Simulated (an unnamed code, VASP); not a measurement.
## One calculation of BaAl2Os, two programs

```
Ba Al Os
1.0
     2.18089    1.25913    5.98286
    -2.18089    1.25913    5.98286
     0.00000   -2.51827    5.98286
Ba Al Os
1 2 1
Direct
  0.00000 0.00000 0.00000
  0.19300 0.19300 0.19300
  0.80700 0.80700 0.80700
  0.50000 0.50000 0.50000
```

Alike in both runs: functional PBE; k mesh 12 × 12 × 12; occupations gaussian, width 0.1 eV; no spin polarisation.

The unnamed code relaxed the structure, and its values are those at the end. VASP's run is a single point on that final structure, the one shown.

|  | VASP | unnamed code |
| --- | --- | --- |
| version | VASP 6.6.1 | unnamed code |
| potentials or method | VASP PAW PBE potentials, release 64 (Ba_sv, Al, Os) | scalar-relativistic, plane waves, PAW |
| plane-wave cutoff (eV) | 520 | 420 |
| valence electrons in the cell | 24 | 32 |

The unnamed code gave:

| Quantity | Value |
| --- | --- |
| gap on the k mesh at the Fermi level (eV) | none |
| pressure (GPa) | 0.0 |

Problem. Estimate VASP's values.

Solution. gap on the k mesh at the Fermi level (eV): none; pressure (GPa): 0.2.

A gap of «none» marks a metal or a gap that the smearing closes. With one functional, cell and mesh, what is left measures potentials, basis and numerics. VASP's potentials hold 24 valence electrons a cell and the unnamed code's 32, so a difference there can come from the potentials and not from the codes.

Spin-orbit coupling is off throughout.

Time and hardware:

- unnamed code: 110 s of wall time on 1 thread of an Arm Neoverse V1, started by `dft run input.yaml --threads 1 --pin off --max-ram 2560MiB --backend cpu --events-out ev --progress --plain --runs-dir out`.

Each time is that of a single run on a host shared with other jobs, which can slow it. The unnamed code's time covers its whole relaxation, of 4 steps. The unnamed code was a development build.
